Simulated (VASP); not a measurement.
# PtSe2 (P-3m1) in VASP: a series of runs

Runs on PtSe2. Level: r2SCAN. Tasks: single point.

Everything below comes from runs of VASP 6.6.1. Logs are shortened: lines on timing, memory, paths and dates and some standing lists are left out, and cuts for length are marked.

## Step 1: The cell of the first run

It takes space group P-3m1 (No. 164, trigonal). Conventional cell: a = 3.724 Å, b = 3.724 Å, c = 4.910 Å, α = 90.00°, β = 90.00°, γ = 120.00°. Within 3.3 Å of Pt (site symmetry -3m) lie 6 Se at 2.48 Å. Se (site symmetry 3m) has 3 Pt at 2.48 Å and 6 Se at 3.26 Å within 3.3 Å.

## Step 2: Single point, r2SCAN (strain +0.000 along x and y, -0.030 along z)

POSCAR reads:

```
PtSe2
1.0
    3.7240006046      0.0000000000      0.0000000000
   -1.8620003023      3.2250791273      0.0000000000
    0.0000000000      0.0000000000      4.9101400000
Pt Se
1 2
Direct
    0.0000000000      0.0000000000      0.0000000000
    0.3333333333      0.6666666667      0.2500000000
    0.6666666667      0.3333333333      0.7500000000
```

INCAR.step1 reads:

```
SYSTEM = PtSe2
PREC = Accurate
ENCUT = 520
ISMEAR = 0
SIGMA = 0.15
LREAL = .FALSE.
LASPH = .TRUE.
NELM = 80
NBANDS = 18
GGA = PE
ALGO = Normal
EDIFF = 1E-4
LWAVE = .TRUE.
LCHARG = .FALSE.
```

INCAR.step2 reads:

```
SYSTEM = PtSe2
PREC = Accurate
ENCUT = 520
EDIFF = 1E-6
ISMEAR = 0
SIGMA = 0.15
LREAL = .FALSE.
LASPH = .TRUE.
NELM = 80
ALGO = Normal
ISIF = 2
LWAVE = .FALSE.
LCHARG = .FALSE.
METAGGA = R2SCAN
LMIXTAU = .TRUE.
NBANDS = 18
ISTART = 1
```

KPOINTS reads:

```
regular mesh
0
G
  12 12 10
  0 0 0
```

Potentials or basis: VASP PAW PBE potentials, release 64 (Pt, Se).

On the command line:

```console
$ cat potpaw_PBE.64/Pt/POTCAR potpaw_PBE.64/Se/POTCAR > POTCAR
$ cp INCAR.step1 INCAR
$ mpirun -np 1 vasp_std > vasp.out
$ cp INCAR.step2 INCAR
$ mpirun -np 1 vasp_std > vasp.out
```

OUTCAR:

```text
SYSTEM = PtSe2
   PREC = Accurate
   ENCUT = 520
   EDIFF = 1E-6
   ISMEAR = 0
   LREAL = .FALSE.
   LASPH = .TRUE.
   NELM = 80
   ISIF = 2
   METAGGA = R2SCAN
   ISTART = 1

 ion  position               nearest neighbor table
   1  0.000  0.000  0.000-   2 2.48   3 2.48   3 2.48   2 2.48   3 2.48   2 2.48
   2  0.333  0.667  0.250-   1 2.48   1 2.48   1 2.48
   3  0.667  0.333  0.750-   1 2.48   1 2.48   1 2.48

  LATTYP: Found a hexagonal cell.
 ALAT       =     3.7240006046
 C/A-ratio  =     1.3185121382

  Lattice vectors:

 A1 = (   3.7240006046,   0.0000000000,   0.0000000000)
 A2 = (  -1.8620003023,   3.2250791273,   0.0000000000)
 A3 = (   0.0000000000,   0.0000000000,   4.9101400000)

Analysis of symmetry for initial positions (statically):
=====================================================================
 Subroutine PRICEL returns:
 Original cell was already a primitive cell.

 Routine SETGRP: Setting up the symmetry group for a
 hexagonal supercell.

 Subroutine GETGRP returns: Found 12 space group operations
 (whereof 12 operations were pure point group operations)
 out of a pool of 24 trial point group operations.

The static configuration has the point symmetry D_3d.

Analysis of symmetry for dynamics (positions and initial velocities):
=====================================================================
 Subroutine PRICEL returns:
 Original cell was already a primitive cell.

 Routine SETGRP: Setting up the symmetry group for a
 hexagonal supercell.

 Subroutine GETGRP returns: Found 12 space group operations
 (whereof 12 operations were pure point group operations)
 out of a pool of 24 trial point group operations.

The dynamic configuration has the point symmetry D_3d.

 Subroutine INISYM returns: Found 12 space group operations
 (whereof 12 operations are pure point group operations),
 and found     1 'primitive' translations

----------------------------------------------------------------------------------------

                                     Primitive cell

  volume of cell :      58.9717

  direct lattice vectors                    reciprocal lattice vectors
     3.724000605  0.000000000  0.000000000     0.268528420  0.155034956  0.000000000
    -1.862000302  3.225079127  0.000000000     0.000000000  0.310069912  0.000000000
     0.000000000  0.000000000  4.910140000     0.000000000  0.000000000  0.203660181

  length of vectors
     3.724000605  3.724000605  4.910140000     0.310069912  0.310069912  0.203660181

  position of ions in fractional coordinates (direct lattice)
     0.000000000  0.000000000  0.000000000
     0.333333333  0.666666667  0.250000000
     0.666666667  0.333333333  0.750000000

  ion indices of the primitive-cell ions
   primitive index   ion index
                 1           1
                 2           2
                 3           3

----------------------------------------------------------------------------------------

 KPOINTS: regular mesh

Automatic generation of k-mesh.
 Grid dimensions read from file:
 generate k-points for:   12   12   10

 Generating k-lattice:

  Cartesian coordinates                     Fractional coordinates (reciprocal lattice)
     0.022377368  0.012919580  0.000000000     0.083333333  0.000000000  0.000000000
     0.000000000  0.025839159  0.000000000     0.000000000  0.083333333  0.000000000
     0.000000000  0.000000000  0.020366018     0.000000000  0.000000000  0.100000000

  Length of vectors
     0.025839159  0.025839159  0.020366018

  Shift w.r.t. Gamma in fractional coordinates (k-lattice)
     0.000000000  0.000000000  0.000000000

 Subroutine IBZKPT returns following result:
 ===========================================

 Found    162 irreducible k-points:

 Following reciprocal coordinates:
            Coordinates               Weight
  0.000000  0.000000  0.000000      1.000000
  0.083333  0.000000  0.000000      6.000000
  0.166667 -0.000000  0.000000      6.000000
  0.250000  0.000000  0.000000      6.000000
  0.333333  0.000000  0.000000      6.000000
  0.416667  0.000000  0.000000      6.000000
[... 16 lines left out ...]
  0.166667 -0.000000  0.100000      6.000000
  0.000000  0.166667  0.100000      6.000000
 [... further k-points ...]
   k-points           NKPTS =    162   k-points in BZ     NKDIM =    162   number of bands    NBANDS=     18
   number of dos      NEDOS =    301   number of ions     NIONS =      3
   total plane-waves  NPLWV =  31360
   dimension x,y,z NGX =    28 NGY =   28 NGZ =   40
   dimension x,y,z NGXF=    56 NGYF=   56 NGZF=   80
   ions per type =               1   2
   NGX,Y,Z   is equivalent  to a cutoff of  12.50, 12.50, 13.54 a.u.
   NGXF,Y,Z  is equivalent  to a cutoff of  25.00, 25.00, 27.09 a.u.
 SYSTEM =  PtSe2
   PREC   = accura    normal or accurate (medium, high low for compatibility)
   ISTART =      1    job   : 0-new  1-cont  2-samecut
   ICHARG =      0    charge: 1-file 2-atom 10-const
   ISPIN  =      1    spin polarized calculation?
   LNONCOLLINEAR =      F non collinear calculations
   LSORBIT =      F    spin-orbit coupling
   LASPH  =      T    aspherical Exc in radial PAW
   ENCUT  =  520.0 eV  38.22 Ry    6.18 a.u.   6.92  6.92  9.13*2*pi/ulx,y,z
   NELM   =     80;   NELMIN=  2; NELMDL=  0     # of ELM steps
   EDIFF  = 0.1E-05   stopping-criterion for ELM
   LREAL  =      F    real-space projection
   EDIFFG = 0.1E-04   stopping-criterion for IOM
   NSW    =      0    number of steps for IOM
   IBRION =     -1    ionic relax: 0-MD 1-quasi-New 2-CG
   NFREE  =      0    steps in history (QN), initial steepest desc. (CG)
   ISIF   =      2    stress and relaxation
   ISYM   =      2    0-nonsym 1-usesym 2-fastsym
   POTIM  = 0.5000    time-step for ionic-motion
   TEBEG  =    0.0;   TEEND  =   0.0 temperature during run
   PSTRESS=    0.0 pullay stress
   NELECT =      22.0000    total number of electrons
   NUPDOWN=      -1.0000    fix difference up-down
   EMIN   =  10.00;   EMAX   =-10.00  energy-range for DOS
   EFERMI =   0.00;   METHOD = LEGACY
   ISMEAR =     0;   SIGMA  =   0.15  broadening in eV -4-tet -1-fermi 0-gaus
   EFERMI_NEDOS =   21; number of points for ismear=-14 and -15
   IALGO  =     38    algorithm
   IMIX   =      4    mixing-type and parameters
     AMIX     =   0.40;   BMIX     =  1.00
     AMIX_MAG =   1.60;   BMIX_MAG =  1.00
  volume/ion in A,a.u.               =      19.66       132.65
  Fermi-wavevector in a.u.,A,eV,Ry     =   1.178513  2.227067 18.897036  1.388893
  Thomas-Fermi vector in A             =   2.314841
   LORBIT       =      0    0 simple, 1 ext, 2 COOP (PROOUT), +10 PAW based schemes
   METAGGA = R2SCAN    functional components
   LHFCALC =     F    Hartree Fock is set to
   AEXX    =    0.0000 exact exchange contribution
   IVDW    =     0    specifies the selected vdW correction
   LEPSILON=     F    determine dielectric tensor
   LRPA    =     F    only Hartree local field effects (RPA)
 non-spin polarized calculation
 Gauss-broadening in eV      SIGMA  =   0.15
  energy-cutoff  :      520.00
  volume of cell :       58.97
 maximum number of plane-waves:      1614
   NGX = 13   NGY = 13   NGZ = 19

 number of electron      21.9999997 magnetization

 Free energy of the ion-electron system (eV)
  ---------------------------------------------------
  ext. energy  EPLUGINS =         0.00000000
  ---------------------------------------------------
  free energy    TOTEN  =       -81.34813791 eV

  energy without entropy =      -81.34237955  energy(sigma->0) =      -81.34525873

 E-fermi :   6.8472     XC(G=0): -11.4434

 val. band max:        6.7631142698   @ k =   0.0833   0.0000   0.1000
 cond. band min:       6.8533967196   @ k =   0.0000   0.3333   0.3000
 fundamental gap:      0.0902824499
 Fermi energy:         6.8471613377

 k-point     1 :       0.0000    0.0000    0.0000
  band No.  band energies     occupation
      1      -9.8846      2.00000
      2      -6.6134      2.00000
      3      -0.9255      2.00000
      4      -0.3302      2.00000
      5      -0.3302      2.00000
      6       2.3456      2.00000
[... 10 lines left out ...]
     17      14.3537      0.00000
     18      19.2371      0.00000

 k-point     2 :       0.0833    0.0000    0.0000
  band No.  band energies     occupation
      1      -9.8003      2.00000
      2      -6.6647      2.00000
      3      -0.8289      2.00000
      4      -0.2731      2.00000
      5      -0.2517      2.00000
      6       2.2444      2.00000
[... 10 lines left out ...]
     17      14.6227      0.00000
     18      17.9378      0.00000

 k-point     3 :       0.1667   -0.0000    0.0000
  band No.  band energies     occupation
      1      -9.5556      2.00000
      2      -6.8046      2.00000
      3      -0.5564      2.00000
      4      -0.1130      2.00000
      5      -0.0266      2.00000
      6       1.8690      2.00000
[... 10 lines left out ...]
     17      15.2698      0.00000
     18      16.4530      0.00000

 k-point     4 :       0.2500    0.0000    0.0000
  band No.  band energies     occupation
      1      -9.1766      2.00000
      2      -7.0015      2.00000
      3      -0.1993      2.00000
      4       0.1114      2.00000
      5       0.3144      2.00000
      6       1.1788      2.00000
[... 10 lines left out ...]
     17      15.5073      0.00000
     18      15.5516      0.00000

 k-point     5 :       0.3333    0.0000    0.0000
  band No.  band energies     occupation
      1      -8.7120      2.00000
      2      -7.2291      2.00000
      3      -0.2719      2.00000
      4       0.3256      2.00000
      5       0.5890      2.00000
      6       1.0666      2.00000
[... 10 lines left out ...]
     17      15.0335      0.00000
     18      16.0074      0.00000

 k-point     6 :       0.4167    0.0000    0.0000
  band No.  band energies     occupation
      1      -8.2353      2.00000
      2      -7.4873      2.00000
      3      -0.8400      2.00000
      4       0.4529      2.00000
      5       0.8801      2.00000
      6       1.7383      2.00000
[... 10 lines left out ...]
     17      14.6299      0.00000
     18      17.4364      0.00000

 k-point     7 :       0.5000    0.0000    0.0000
  band No.  band energies     occupation
      1      -7.8680      2.00000
      2      -7.7625      2.00000
      3      -1.0871      2.00000
      4       0.4885      2.00000
      5       1.0267      2.00000
      6       2.3033      2.00000
[... 10 lines left out ...]
     17      14.4853      0.00000
     18      18.6596      0.00000

 k-point     8 :       0.0833    0.0833    0.0000
  band No.  band energies     occupation
      1      -9.6358      2.00000
      2      -6.7600      2.00000
      3      -0.6440      2.00000
      4      -0.1593      2.00000
      5      -0.1058      2.00000
      6       2.0939      2.00000
[... 10 lines left out ...]
     17      15.2016      0.00000
     18      16.7148      0.00000
[... 229 lines left out ...]
     17      15.9829      0.00000
     18      17.8300      0.00000

 k-point    20 :       0.0000    0.0000    0.1000
  band No.  band energies     occupation
      1      -9.8418      2.00000
      2      -6.7307      2.00000
      3      -0.7640      2.00000
      4      -0.3238      2.00000
      5      -0.3238      2.00000
      6       2.3411      2.00000
[... 10 lines left out ...]
     17      14.3087      0.00000
     18      18.9501      0.00000

 k-point    21 :       0.0833    0.0000    0.1000
  band No.  band energies     occupation
      1      -9.7576      2.00000
      2      -6.7753      2.00000
      3      -0.7107      2.00000
      4      -0.2538      2.00000
      5      -0.2263      2.00000
      6       2.2512      2.00000
[... 10 lines left out ...]
     17      14.3474      0.00000
     18      17.4029      0.00000

 k-point    22 :       0.0000    0.0833    0.1000
  band No.  band energies     occupation
      1      -9.7584      2.00000
      2      -6.7719      2.00000
      3      -0.7337      2.00000
      4      -0.2804      2.00000
      5      -0.1841      2.00000
      6       2.2224      2.00000
[... 10 lines left out ...]
     17      14.8132      0.00000
     18      17.3922      0.00000

 k-point    23 :       0.1667   -0.0000    0.1000
  band No.  band energies     occupation
      1      -9.5116      2.00000
      2      -6.9039      2.00000
      3      -0.4904      2.00000
      4      -0.0806      2.00000
      5       0.0164      2.00000
      6       1.9202      2.00000
[... 10 lines left out ...]
     17      14.8165      0.00000
     18      16.1114      0.00000

 k-point    24 :       0.0000    0.1667    0.1000
  band No.  band energies     occupation
      1      -9.5181      2.00000
      2      -6.8803      2.00000
      3      -0.6356      2.00000
      4      -0.1367      2.00000
      5       0.1697      2.00000
      6       1.7814      2.00000
[... 10 lines left out ...]
     17      15.7067      0.00000
     18      16.0497      0.00000

 [... further k-points ...]

------------------------ aborting loop because EDIFF is reached ----------------------------------------

  FORCE on cell =-STRESS in cart. coord.  units (eV):
  Direction    XX          YY          ZZ          XY          YZ          ZX
  --------------------------------------------------------------------------------------
  -------------------------------------------------------------------------------------
  Total        3.1567186      3.1567186      3.2271293      0.0000000      0.0000000     -0.0000000
  in kB       85.7634924     85.7634924     87.6764509      0.0000000      0.0000000     -0.0000000
  external PRESSURE =      86.4011453 kB  Pullay stress =       0.0000000 kB

 VOLUME and BASIS-vectors are now :
 -----------------------------------------------------------------------------
  energy-cutoff  :      520.00
  volume of cell :       58.97
      direct lattice vectors                 reciprocal lattice vectors
     3.724000605  0.000000000  0.000000000     0.268528420  0.155034956  0.000000000
    -1.862000302  3.225079127  0.000000000     0.000000000  0.310069912  0.000000000
     0.000000000  0.000000000  4.910140000     0.000000000  0.000000000  0.203660181

 POSITION                                       TOTAL-FORCE (eV/Angst)
 -----------------------------------------------------------------------------------
      0.00000      0.00000      0.00000        -0.000000      0.000000      0.000000
     -0.00000      2.15005      1.22754         0.000000     -0.000000      0.835256
      1.86200      1.07503      3.68261        -0.000000      0.000000     -0.835256
 -----------------------------------------------------------------------------------
    total drift:                               -0.000000     -0.000000     -0.000000

  FREE ENERGIE OF THE ION-ELECTRON SYSTEM (eV)
  ---------------------------------------------------
  free  energy   TOTEN  =       -81.3481379129 eV

  energy  without entropy=      -81.3423795480  energy(sigma->0) =      -81.34525873
```

It took 13 min on 1 thread of Oxide Virtual Turin-like, shared host; peak memory 0.28 GiB.

What came out:

```yaml
Free_energy: -81.3481 eV
Pressure: 8.6 GPa
Largest_force: 0.835 eV/Å
Band_gap_on_the_k_mesh: zero (bands 11 and 12 overlap by 0.38 eV)
```

Forces in eV/Å, atoms in the order of the input:
```
Pt   0.000  0.000  0.000
Se   0.000  0.000  0.835
Se   0.000  0.000 -0.835
```

Stress tensor (GPa, compression positive):
```
8.58 0.00 0.00
0.00 8.58 0.00
0.00 0.00 8.77
```

Levels at points of the mesh, in eV from the Fermi level:
| k point | band 9 | band 10 | band 11 | band 12 | band 13 | band 14 |
| --- | --- | --- | --- | --- | --- | --- |
| (0.00, 0.00, 0.00) | -1.37 | -1.37 | 0.39 | 1.41 | 1.41 | 3.73 |
| (0.50, 0.00, 0.00) | -4.03 | -3.93 | -3.23 | 0.66 | 2.51 | 5.03 |
| (0.00, 0.00, 0.50) | -1.87 | -1.87 | -1.80 | 2.41 | 2.41 | 5.16 |
| (0.50, 0.00, 0.50) | -3.62 | -3.30 | -1.47 | 0.94 | 1.58 | 5.06 |

Caveat: the cell differs from its parent crystal (strain +0.000 along x and y, -0.030 along z); the cell stands under pressure; the PAW data sets were made with another functional, which shifts forces and pressure a little; spin-orbit coupling is left out, which moves the levels of the heavy elements.

## Step 3: Single point, r2SCAN (strain +0.000 along x and y, +0.030 along z)

Changes to POSCAR since step 2:

```diff
@@ -4,3 +4,3 @@
    -1.8620003023      3.2250791273      0.0000000000
-    0.0000000000      0.0000000000      4.9101400000
+    0.0000000000      0.0000000000      5.2138600000
 Pt Se
```

INCAR.step1 reads:

```
SYSTEM = PtSe2
ALGO     = Normal         ! electronic algorithm
EDIFF    = 1E-4           ! SCF threshold, eV
ENCUT    = 520            ! plane-wave cutoff, eV
GGA      = PE             ! functional
ISMEAR   = 0              ! smearing method
LASPH    = .TRUE.         ! aspherical terms in the spheres
LCHARG   = .FALSE.        ! write CHGCAR
LREAL    = .FALSE.        ! projectors in reciprocal space
LWAVE    = .TRUE.         ! write WAVECAR
NBANDS   = 18             ! bands
NELM     = 100            ! most SCF steps
PREC     = Accurate       ! precision mode
SIGMA    = 0.15           ! smearing width, eV
```

INCAR.step2 reads:

```
SYSTEM = PtSe2
ALGO     = Normal         ! electronic algorithm
EDIFF    = 1E-6           ! SCF threshold, eV
ENCUT    = 520            ! plane-wave cutoff, eV
ISIF     = 2              ! what is computed and relaxed
ISMEAR   = 0              ! smearing method
ISTART   = 1            
LASPH    = .TRUE.         ! aspherical terms in the spheres
LCHARG   = .FALSE.        ! write CHGCAR
LMIXTAU  = .TRUE.       
LREAL    = .FALSE.        ! projectors in reciprocal space
LWAVE    = .FALSE.        ! write WAVECAR
METAGGA  = R2SCAN         ! meta-GGA
NBANDS   = 18             ! bands
NELM     = 100            ! most SCF steps
PREC     = Accurate       ! precision mode
SIGMA    = 0.15           ! smearing width, eV
```

KPOINTS reads:

```
k-points
0
G
  12 12 10
  0 0 0
```

Potentials or basis: VASP PAW PBE potentials, release 64 (Pt, Se).

On the command line:

```console
$ cat potpaw_PBE.64/Pt/POTCAR potpaw_PBE.64/Se/POTCAR > POTCAR
$ cp INCAR.step1 INCAR
$ mpirun -np 1 vasp_std > vasp.out
$ cp INCAR.step2 INCAR
$ mpirun -np 1 vasp_std > vasp.out
```

Wall time 12 min (1 thread of Oxide Virtual Turin-like, shared host); peak memory 0.28 GiB.

The run converged. Its results:

```yaml
Free_energy: -81.4630 eV
Pressure: 1.8 GPa
Largest_force: 0.056 eV/Å
Band_gap_on_the_k_mesh: zero (bands 11 and 12 overlap by 0.18 eV)
```

Forces on the atoms (eV/Å):
```
Pt   0.000  0.000  0.000
Se   0.000  0.000 -0.056
Se   0.000  0.000  0.056
```

Stress tensor (GPa, compression positive):
```
1.97 0.00 0.00
0.00 1.97 0.00
0.00 0.00 1.47
```

Levels at points of the mesh, in eV from the Fermi level:
```
           k point  band 9  band 10  band 11  band 12  band 13  band 14
(0.00, 0.00, 0.00)   -1.13    -1.13     0.22     1.51     1.51     4.19
(0.50, 0.00, 0.00)   -3.55    -3.51    -3.10     0.74     2.26     4.97
(0.00, 0.00, 0.50)   -1.86    -1.53    -1.53     2.25     2.25     5.22
(0.50, 0.00, 0.50)   -3.36    -2.88    -1.58     1.04     1.61     4.60
```

Caveat: the cell differs from its parent crystal (strain +0.000 along x and y, +0.030 along z); the PAW data sets were made with another functional, which shifts forces and pressure a little; spin-orbit coupling is left out, which moves the levels of the heavy elements.

(Continued in part 2 of 2.)

The gap in the log of VASP goes by the Fermi energy; the results here count the filled bands.